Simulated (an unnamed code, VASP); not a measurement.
## One calculation of V, two programs

Contents of INCAR:

```
PREC = Accurate
ENCUT = 600
EDIFF = 1E-7
ISMEAR = 0
SIGMA = 0.1
LREAL = F
LASPH = T
NELM = 150
ALGO = Fast
ISIF = 3
LWAVE = F
LCHARG = F
ISPIN = 2
MAGMOM = 1.21 1.21
LORBIT = 11
LMAXMIX = 4
GGA = PS
IBRION = 2
NSW = 80
EDIFFG = -0.05
```

The input KPOINTS:

```
Automatic mesh
0
Gamma
  6 6 4
```

Contents of POSCAR:

```
V
1.0
    3.0930578530      0.0000000000      0.0000000000
   -1.5465289265      2.6786666761      0.0000000000
    0.0000000000      0.0000000000      4.8025015557
V
2
Direct
    0.3333333333      0.6666666667      0.2500000000
    0.6666666667      0.3333333333      0.7500000000
```

Input for the unnamed code:

```yaml
crystal:
  lattice:
    - [3.093057853, 0.0, 0.0]
    - [-1.5465289265, 2.6786666761, 0.0]
    - [0.0, 0.0, 4.8025015557]
  atoms:
    - { symbol: V, position: [0.3333333333, 0.6666666667, 0.25], spin: 1.21 }
    - { symbol: V, position: [0.6666666667, 0.3333333333, 0.75], spin: 1.21 }
basis:
  ecutwfc: 420
kpoints:
  mp_grid: { grid: [6, 6, 4] }
hamiltonian:
  xc: pbesol
scf:
  occupations: { method: gaussian, width: 0.1 }
output:
  forces: true
  stress: true
  eigenvalues: true
  populations: true
magnetization:
  spin_polarized: true
relax:
  adjacent_minimum: "off"
  f_tol: 0.05
  max_steps: 60
  cell: { stress_tol: 0.5 }
```

Alike in both runs: task relaxation of cell and atoms; functional PBEsol; k mesh 6 × 6 × 4; occupations gaussian, width 0.1 eV; collinear spin.

```csv
,VASP,unnamed code
version,VASP 6.6.1,unnamed code
potentials or method,"VASP PAW PBE potentials, release 64 (V_sv), cutoff 600 eV","scalar-relativistic, plane waves, PAW"
valence electrons in the cell,26,26
```

|  | VASP | unnamed code | unnamed code less VASP |
| --- | --- | --- | --- |
| gap on the k mesh at the Fermi level, each at its own relaxed structure (eV) | none | none | - |
| net moment per atom (μB) | 0.00 | 0.00 | 0.000 |
| relaxed volume (Å³/atom) | 13.30 | 13.26 | -0.038 |
| relaxed length of the cell vector where the two differ most in proportion (Å) | 4.678 | 4.670 | -0.0077 |

VASP's potentials were made for PBE, not for PBEsol. A gap of «none» marks a metal or a gap that the smearing closes. The unnamed code's warnings: seeded moment not kept.

The k mesh is coarse, so the values compare programs but aren't converged. Noted on VASP's run: the volume moved by over 15 %.

Time and hardware:

|  | unnamed code | VASP |
| --- | --- | --- |
| wall time | 7 s | not given |
| run on | 1 thread | 1 core |
| processor | AMD EPYC 9R45 (Zen 5) | virtual AMD Turin |
| launch command | `dft run input.yaml --threads 1 --pin off --max-ram 2560MiB --backend cpu --events-out ev --progress --plain --runs-dir out` | `mpirun -np 1 vasp_std > vasp.out` |

Each time is that of a single run on a shared host, so it is rough. The unnamed code's time covers its whole relaxation, of 9 steps. The unnamed code was a development build. These times show the scale of the cost.
